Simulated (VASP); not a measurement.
# B16As15 (a cell with a defect) in VASP: further runs, part 2 of 2

VASP 6.6.1. Earlier steps stand in the parts before.

## Step 3: Single point, PBE, collinear spin

INCAR

```
PREC = Accurate
ENCUT = 420
EDIFF = 1E-6
ISMEAR = -1
SIGMA = 0.01
LREAL = Auto
LASPH = T
NELM = 200
ALGO = Normal
ISIF = 2
LWAVE = F
LCHARG = F
ISPIN = 2
MAGMOM = 0.07 0 0 0.01 0.01 0.18 0.02 0.01 0.01 0 0.07 0.02 0 0.01 -0.01 0 0.02 0 0 0 0 0 0 0 0.01 0 0.01 0 0 0 0
LORBIT = 11
NUPDOWN = 1.0
GGA = PE
NBANDS = 86
GGA_COMPAT = F
```

KPOINTS

```
regular mesh
0
Gamma
  1 1 1
```

POSCAR

```
B16As15
1.0
   -4.8093418000      4.8093418000     -4.8093418000
    4.8093418000      4.8093418000      4.8093418000
    4.8093418000     -4.8093418000     -4.8093418000
B As
16 15
Direct
   -0.0107623875     -0.0124741602      0.7464147173
   -0.0005400947      0.2467739972      0.5071904018
    0.0038854589      0.4977084390      0.2656930102
   -0.0480788244      0.6342917860     -0.0459192774
    0.2572084812      0.0055403631      0.4966966582
    0.2399058017      0.2359926882      0.2380436965
    0.2685043097      0.4992148822      0.0023514652
    0.2391241978      0.7518294915      0.7551611324
    0.4965622323      0.0030074802      0.2555246749
    0.5072132740      0.2446407531     -0.0078840310
    0.4716021639      0.5030305810      0.7419428995
    0.5069661508      0.7692970585      0.5089798359
    0.7435187909     -0.0164860397     -0.0075866930
    0.8098359738      0.3414641895      0.8084006423
    0.7380032752      0.4941126247      0.4568247780
    0.7574299460      0.7507808033      0.2471088663
   -0.0443739515     -0.0789910586     -0.0384176271
    0.0126007887      0.2563531667      0.7656726540
   -0.0066588114      0.4965579697      0.5136706025
    0.0036724360      0.7377458595      0.2498385538
    0.2448537760      0.0002777927      0.7440896590
    0.2479123027      0.2470932717      0.4919034867
    0.2537480285      0.5023872497      0.2518246884
    0.2465429885      0.7369548989      0.0021777408
    0.5242301556      0.0390653249      0.5236782089
    0.4885231904      0.2401720543      0.2375024582
    0.5179650571      0.4988885381     -0.0057455887
    0.4887084549      0.7533981053      0.7465308454
    0.7468516794     -0.0010574212      0.2498862734
    0.7672277525      0.2527179499      0.0100711287
    0.7449201261      0.7501347690      0.4948754110
```

Potentials or basis: VASP PAW PBE potentials, release 64 (B, As).

Launch:

```bash
$ cat potpaw_PBE.64/B/POTCAR potpaw_PBE.64/As/POTCAR > POTCAR
$ mpirun -np 1 vasp_gam > vasp.out
```

OUTCAR:

```text
PREC = Accurate
   ENCUT = 420
   EDIFF = 1E-6
   ISMEAR = -1
   LREAL = Auto
   LASPH = T
   NELM = 200
   ISIF = 2
   ISPIN = 2
   LORBIT = 11
   NUPDOWN = 1.0
   GGA = PE

 ion  position               nearest neighbor table
   1  0.989  0.988  0.746-  31 2.04  21 2.10  17 2.12  18 2.13
   2  0.999  0.247  0.507-  19 2.08  18 2.09  29 2.10  22 2.11
   3  0.004  0.498  0.266-  20 2.05  30 2.05  19 2.10  23 2.11
   4  0.952  0.634  0.954-  14 1.99  20 2.15  24 2.15  17 2.36
   5  0.257  0.006  0.497-  22 2.05  25 2.07  21 2.11  20 2.14
   6  0.240  0.236  0.238-  26 2.06  22 2.06  23 2.15  17 2.45
   7  0.269  0.499  0.002-  18 2.05  24 2.05  27 2.10  23 2.11
   8  0.239  0.752  0.755-  19 2.06  24 2.08  21 2.09  28 2.10
   9  0.497  0.003  0.256-  26 2.05  25 2.07  29 2.11  24 2.14
  10  0.507  0.245  0.992-  27 2.08  30 2.10  21 2.10  26 2.11
  11  0.472  0.503  0.742-  27 2.02  28 2.03  22 2.04
  12  0.507  0.769  0.509-  28 2.08  31 2.08  23 2.16  25 2.16
  13  0.744  0.984  0.992-  28 2.04  17 2.07  29 2.10  30 2.13
  14  0.810  0.341  0.808-   4 1.99  18 2.12  30 2.13  25 2.43
  15  0.738  0.494  0.457-  19 2.01  26 2.02  31 2.03
  16  0.757  0.751  0.247-  27 2.07  20 2.08  29 2.09  31 2.10
  17  0.956  0.921  0.962-  13 2.07   1 2.12   4 2.36   6 2.45
  18  0.013  0.256  0.766-   7 2.05   2 2.09  14 2.12   1 2.13
  19  0.993  0.497  0.514-  15 2.01   8 2.06   2 2.08   3 2.10
  20  0.004  0.738  0.250-   3 2.05  16 2.08   5 2.14   4 2.15
  21  0.245  0.000  0.744-   8 2.09  10 2.10   1 2.10   5 2.11
[... 8 lines left out ...]
  30  0.767  0.253  0.010-   3 2.05  10 2.10  14 2.13  13 2.13
  31  0.745  0.750  0.495-  15 2.03   1 2.04  12 2.08  16 2.10

  LATTYP: Found a body centered cubic cell.
 ALAT       =     9.6186836000

  Lattice vectors:

 A1 = (  -4.8093418000,   4.8093418000,  -4.8093418000)
 A2 = (   4.8093418000,   4.8093418000,   4.8093418000)
 A3 = (   4.8093418000,  -4.8093418000,  -4.8093418000)

Analysis of symmetry for initial positions (statically):
=====================================================================
 Subroutine PRICEL returns:
 Original cell was already a primitive cell.

 Routine SETGRP: Setting up the symmetry group for a
 body centered cubic supercell.

 Subroutine GETGRP returns: Found  1 space group operations
 (whereof  1 operations were pure point group operations)
 out of a pool of 48 trial point group operations.

The static configuration has the point symmetry C_1 .

Analysis of symmetry for dynamics (positions and initial velocities):
=====================================================================
 Subroutine PRICEL returns:
 Original cell was already a primitive cell.

 Routine SETGRP: Setting up the symmetry group for a
 body centered cubic supercell.

 Subroutine GETGRP returns: Found  1 space group operations
 (whereof  1 operations were pure point group operations)
 out of a pool of 48 trial point group operations.

The dynamic configuration has the point symmetry C_1 .

Analysis of structural, dynamic, and magnetic symmetry:
=====================================================================
 Subroutine PRICEL returns:
 Original cell was already a primitive cell.

 Routine SETGRP: Setting up the symmetry group for a
 body centered cubic supercell.

 Subroutine GETGRP returns: Found  1 space group operations
[... 148 lines left out ...]
   NELECT =     123.0000    total number of electrons
   NUPDOWN=       1.0000    fix difference up-down
   EMIN   =  10.00;   EMAX   =-10.00  energy-range for DOS
   EFERMI =   0.00;   METHOD = LEGACY
   ISMEAR =    -1;   SIGMA  =   0.01  broadening in eV -4-tet -1-fermi 0-gaus
   EFERMI_NEDOS =   21; number of points for ismear=-14 and -15
   IALGO  =     38    algorithm
   IMIX   =      4    mixing-type and parameters
     AMIX     =   0.40;   BMIX     =  1.00
     AMIX_MAG =   1.60;   BMIX_MAG =  1.00
  volume/ion in A,a.u.               =      14.35        96.86
  Fermi-wavevector in a.u.,A,eV,Ry     =   1.066443  2.015285 15.473909  1.137300
  Thomas-Fermi vector in A             =   2.202027
   LORBIT       =     11    0 simple, 1 ext, 2 COOP (PROOUT), +10 PAW based schemes
   GGA     = PE    functional components
   LHFCALC =     F    Hartree Fock is set to
   AEXX    =    0.0000 exact exchange contribution
   IVDW    =     0    specifies the selected vdW correction
   LEPSILON=     F    determine dielectric tensor
   LRPA    =     F    only Hartree local field effects (RPA)
 spin polarized calculation
  energy-cutoff  :      420.00
  volume of cell :      444.96
 maximum number of plane-waves:      4343
 NGX is ok and might be reduce to    54
   NGX = 27   NGY = 27   NGZ = 27

 number of electron     123.0000000 magnetization       1.0000527

 Free energy of the ion-electron system (eV)
  ---------------------------------------------------
  ext. energy  EPLUGINS =         0.00000000
  ---------------------------------------------------
  free energy    TOTEN  =      -168.66444792 eV

  energy without entropy =     -168.66444792  energy(sigma->0) =     -168.66444792

 E-fermi :   5.4333     XC(G=0): -10.3192

 val. band max:        5.9697075793   @ k =   0.0000   0.0000   0.0000
 cond. band min:       6.2562439980   @ k =   0.0000   0.0000   0.0000
 fundamental gap:      0.2865364187
 Fermi energy:         6.2051691150

 spin component 1

 k-point     1 :       0.0000    0.0000    0.0000
  band No.  band energies     occupation
      1      -9.6017      1.00000
      2      -7.4575      1.00000
      3      -7.4486      1.00000
      4      -7.4221      1.00000
      5      -7.3838      1.00000
      6      -7.3096      1.00000
[... 65 lines left out ...]
     72       8.5551      0.00000
     73       8.6902      0.00000
 Fermi energy:         5.4333325467

 spin component 2

 k-point     1 :       0.0000    0.0000    0.0000
  band No.  band energies     occupation
      1      -9.5744      1.00000
      2      -7.4381      1.00000
      3      -7.4227      1.00000
      4      -7.3959      1.00000
      5      -7.3512      1.00000
      6      -7.2928      1.00000
[... 65 lines left out ...]
     72       8.6065      0.00000
     73       8.7233      0.00000
 [bands above 73 left out]

------------------------ aborting loop because EDIFF is reached ----------------------------------------

  FORCE on cell =-STRESS in cart. coord.  units (eV):
  Direction    XX          YY          ZZ          XY          YZ          ZX
  --------------------------------------------------------------------------------------
  -------------------------------------------------------------------------------------
  Total       -8.4259567     -9.5385046      3.1011205     -7.7724400      0.2188538      0.1993483
  in kB      -30.3398120    -34.3458250     11.1663773    -27.9866579      0.7880390      0.7178044
  external PRESSURE =     -17.8397532 kB  Pullay stress =       0.0000000 kB

 VOLUME and BASIS-vectors are now :
 -----------------------------------------------------------------------------
  energy-cutoff  :      420.00
  volume of cell :      444.96
      direct lattice vectors                 reciprocal lattice vectors
    -4.809341800  4.809341800 -4.809341800     0.000000000  0.103964330 -0.103964330
     4.809341800  4.809341800  4.809341800     0.103964330  0.103964330  0.000000000
     4.809341800 -4.809341800 -4.809341800     0.103964330  0.000000000 -0.103964330

 POSITION                                       TOTAL-FORCE (eV/Angst)
 -----------------------------------------------------------------------------------
      3.58153      5.91717     -3.59800         0.091786     -0.223414     -0.148148
     -1.18067      3.55431     -6.05918        -0.032331     -0.038113      0.037894
      3.65277      1.13453      1.09716         0.002413     -0.019190      0.016339
      3.06091      3.04014     -6.11609         0.119234      0.141090      0.227213
      1.17843     -1.12514     -3.59914        -0.021314     -0.062209      0.003508
      1.12601      1.14393     -1.16365        -0.368441     -0.444811      0.240159
[... 23 lines left out ...]
     -2.42602      4.85683     -2.52289         0.063697      0.007731      0.116439
      2.40510      4.81021     -2.35495        -0.045175      0.026127      0.029574
 -----------------------------------------------------------------------------------
    total drift:                               -0.010161     -0.019050     -0.037764

  FREE ENERGIE OF THE ION-ELECTRON SYSTEM (eV)
  ---------------------------------------------------
  free  energy   TOTEN  =      -168.6644479232 eV

  energy  without entropy=     -168.6644479232  energy(sigma->0) =     -168.66444792

 total charge

# of ion       s       p       d       tot
------------------------------------------
    1        0.644   1.145   0.000   1.789
    2        0.644   1.146   0.000   1.790
    3        0.659   1.165   0.000   1.824
    4        0.670   0.942   0.000   1.612
    5        0.644   1.153   0.000   1.798
    6        0.636   1.082   0.000   1.718
[... 23 lines left out ...]
   30        1.176   1.623   0.082   2.881
   31        1.165   1.667   0.094   2.926
--------------------------------------------------
tot         28.031  42.324   1.231  71.587

 magnetization (x)

# of ion       s       p       d       tot
------------------------------------------
    1        0.002   0.022   0.000   0.024
    2        0.001   0.008   0.000   0.009
    3        0.001   0.017   0.000   0.019
    4        0.005   0.025   0.000   0.030
    5        0.002   0.019   0.000   0.021
    6       -0.000  -0.004   0.000  -0.005
[... 23 lines left out ...]
   30        0.000   0.001   0.003   0.004
   31       -0.001  -0.005   0.007   0.001
--------------------------------------------------
tot          0.058   0.387   0.052   0.496
```

It took 5.1 min on 1 thread of Intel Xeon 8259CL, shared host; peak memory 0.53 GiB.

What came out:

| Item | Value |
| --- | --- |
| Free energy | -168.6644 eV |
| Pressure | -1.8 GPa |
| Largest force | 1.732 eV/Å |
| Net moment | 1.00 μB per cell |
| Site moments | B +0.02, +0.01, +0.03, -0.01, +0.11, -0.00, +0.10 (each value once); As +0.01, +0.00, -0.00 (each value once) μB |
| Valence electrons inside the program's atomic spheres | B 1.79, 1.82, 1.61, 1.80, 1.72, 1.81, 1.76, 1.62, 1.78 (each value once); As 2.78, 2.89, 2.92, 2.88, 2.86, 2.83, 2.91, 2.93 (each value once) |

Forces on the atoms (eV/Å):
```
B    0.092 -0.223 -0.148
B   -0.032 -0.038  0.038
B    0.002 -0.019  0.016
B    0.119  0.141  0.227
B   -0.021 -0.062  0.004
B   -0.368 -0.445  0.240
B    0.003 -0.032  0.048
B   -0.124  0.052 -0.130
B   -0.012 -0.018 -0.011
B    0.059 -0.080 -0.004
B   -0.070 -0.331  0.089
B   -0.110 -0.050  0.012
B    0.040  0.153  0.119
B    0.005 -0.018  0.173
B    0.101 -0.069 -0.079
B    0.027 -0.053 -0.006
As   0.803  1.433 -0.549
As  -0.054 -0.058  0.034
As  -0.041  0.034 -0.021
As  -0.008 -0.001  0.024
As  -0.039 -0.051 -0.052
As  -0.057 -0.097  0.031
As  -0.105 -0.136  0.025
As  -0.005  0.030 -0.012
As  -0.034 -0.046 -0.031
As   0.050 -0.069 -0.036
As  -0.001 -0.046 -0.017
As  -0.183  0.065 -0.170
As  -0.055  0.001  0.043
As   0.064  0.008  0.116
As  -0.045  0.026  0.030
```

Caveat: the k points lie up to 0.92 Å⁻¹ apart; the total moment is fixed, so each spin has its own Fermi level.
